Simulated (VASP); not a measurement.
Input of a VASP 6.6.1 run:

INCAR

```
SYSTEM = Rh
PREC = Accurate ; ENCUT = 520
EDIFF = 1E-6 ; ISMEAR = 0
SIGMA = 0.15 ; LREAL = .FALSE.
LASPH = .TRUE. ; NELM = 80
ALGO = Fast ; ISIF = 2
LWAVE = .FALSE. ; LCHARG = .FALSE.
GGA = PE ; NBANDS = 22
```

File KPOINTS:

```
Automatic mesh
0
G
  18 18 10
  0 0 0
```

Contents of POSCAR:

```
Rh
1.0
    2.7794000000      0.0000000000      0.0000000000
   -1.3897000000      2.4070310073      0.0000000000
    0.0000000000      0.0000000000      4.4553000000
Rh
2
Direct
    0.6666666667      0.3333333333      0.7500000000
    0.3333333333      0.6666666667      0.2500000000
```

Potentials or basis: VASP PAW PBE potentials, release 64 (Rh_pv).

The run is started by

```sh
$ cat potpaw_PBE.64/Rh_pv/POTCAR > POTCAR
$ mpirun -np 1 vasp_std > vasp.out
```

Estimate the band gap on the k mesh.

zero (bands 15 and 16 overlap by 2.11 eV).

Estimate the pressure.

-12.1 GPa.

Stress tensor (GPa, compression positive):
```
-12.30   0.00   0.00
  0.00 -12.30   0.00
  0.00   0.00 -11.74
```

Caveat: the cell stands under tension.

The PBE single point behind this (2 atoms in its input) took 51 s (wall time) on one MPI rank of Intel Xeon 6975P-C (Granite Rapids). The host was shared with other jobs.
